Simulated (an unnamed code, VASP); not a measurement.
## Two plane-wave programs on CuSi16

The input INCAR:

```
SYSTEM = CuSi16
PREC = Accurate
ENCUT = 520
EDIFF = 1E-6
ISMEAR = 0
SIGMA = 0.05
LREAL = .False.
LASPH = .True.
NELM = 200
ALGO = Normal
ISIF = 2
LWAVE = .False.
LCHARG = .False.
ISPIN = 2
MAGMOM = 0 0 0 0 0 0 0 0 0 0 0 0 0 0 0 0 1
LORBIT = 11
LMAXMIX = 4
LDIPOL = .True.
IDIPOL = 3
DIPOL = 0.5 0.5 0.298
GGA = PE
IVDW = 12
NBANDS = 56
GGA_COMPAT = .False.
NELMDL = -8
KPAR = 4
```

KPOINTS

```
regular mesh
0
Gamma
  4 4 1
  0 0 0
```

Contents of POSCAR:

```
CuSi16
1.0
    7.6666885535      0.0000000000      0.0000000000
    0.0000000000      7.6666885535      0.0000000000
    0.0000000000      0.0000000000     21.2034818118
Si Cu
16 1
Direct
    0.0000000000      0.2500000000      0.1886482624
    0.0000000000      0.7500000000      0.1886482624
    0.5000000000      0.2500000000      0.1886482624
    0.5000000000      0.7500000000      0.1886482624
    0.0000000000      0.0000000000      0.2525666263
    0.0000000000      0.5000000000      0.2525666263
    0.5000000000      0.0000000000      0.2525666263
    0.5000000000      0.5000000000      0.2525666263
    0.2500000000      0.0000000000      0.3191936750
    0.2500000000      0.5000000000      0.3191936750
    0.7500000000      0.0000000000      0.3191936750
    0.7500000000      0.5000000000      0.3191936750
    0.2500000000      0.2500000000      0.3821769407
    0.2500000000      0.7500000000      0.3821769407
    0.7500000000      0.2500000000      0.3821769407
    0.7500000000      0.7500000000      0.3821769407
    0.3333333333      0.3333333333      0.5000821047
```

Input for the unnamed code:

```yaml
crystal:
  lattice:
    - [7.6666885535, 0.0, 0.0]
    - [0.0, 7.6666885535, 0.0]
    - [0.0, 0.0, 21.2034818118]
  atoms:
    - { symbol: Si, position: [0.0, 0.25, 0.1886482624] }
    - { symbol: Si, position: [0.0, 0.75, 0.1886482624] }
    - { symbol: Si, position: [0.5, 0.25, 0.1886482624] }
    - { symbol: Si, position: [0.5, 0.75, 0.1886482624] }
    - { symbol: Si, position: [0.0, 0.0, 0.2525666263] }
    - { symbol: Si, position: [0.0, 0.5, 0.2525666263] }
    - { symbol: Si, position: [0.5, 0.0, 0.2525666263] }
    - { symbol: Si, position: [0.5, 0.5, 0.2525666263] }
    - { symbol: Si, position: [0.25, 0.0, 0.319193675] }
    - { symbol: Si, position: [0.25, 0.5, 0.319193675] }
    - { symbol: Si, position: [0.75, 0.0, 0.319193675] }
    - { symbol: Si, position: [0.75, 0.5, 0.319193675] }
    - { symbol: Si, position: [0.25, 0.25, 0.3821769407] }
    - { symbol: Si, position: [0.25, 0.75, 0.3821769407] }
    - { symbol: Si, position: [0.75, 0.25, 0.3821769407] }
    - { symbol: Si, position: [0.75, 0.75, 0.3821769407] }
    - { symbol: Cu, position: [0.3333333333, 0.3333333333, 0.5000821047], spin: 1.0 }
basis:
  ecutwfc: 420
kpoints:
  mp_grid: { grid: [4, 4, 1] }
hamiltonian:
  xc: pbe
  pseudopotentials: { kind: paw, paw: { folder: soft_1 } }
  dispersion: d3bj
scf:
  occupations: { method: gaussian, width: 0.05 }
output:
  forces: true
  eigenvalues: true
  populations: true
  write_density: true
  write_potential: true
  elf: true
  volumetric_format: npy
magnetization:
  spin_polarized: true
efield:
  axis: 3
  dipole_correction: true
  ramp_width: 0.04
```

Alike in both runs: task single point; functional PBE; dispersion D3(BJ); k mesh 4 × 4 × 1; occupations gaussian, width 0.05 eV; collinear spin.

|  | VASP | unnamed code |
| --- | --- | --- |
| version | VASP 6.6.1 | unnamed code |
| potentials or method | VASP PAW PBE potentials, release 64 (Si, Cu) | scalar-relativistic, plane waves, PAW |
| plane-wave cutoff (eV) | 520 | 420 |
| valence electrons in the cell | 75 | 83 |

|  | VASP | unnamed code | unnamed code less VASP |
| --- | --- | --- | --- |
| gap on the k mesh at the Fermi level (eV) | none | none | - |
| rms of the force components (eV/Å) | 0.305 | 0.307 | +0.0018 |
| net moment per atom (μB) | 0.01 | 0.01 | -0.003 |

Atom by atom the forces differ by 0.003 eV/Å (rms over components). A gap of «none» marks a metal or a gap that the smearing closes. VASP's potentials hold 75 valence electrons a cell and the unnamed code's 83, so a difference there can come from the potentials and not from the codes. The unnamed code's warnings: xc potential rough in thin density.

How long it took:

- unnamed code: 228 s of wall time on 2 threads of an Arm Neoverse V2, started by `dft run input.yaml --threads 2 --pin off --max-ram 6144MiB --backend cpu --events-out ev --progress --plain --runs-dir out`.

Each time is that of a single run on a host shared with other jobs, which can slow it. A time includes anything else that the run computed. The unnamed code was a development build. These times show the scale of the cost.
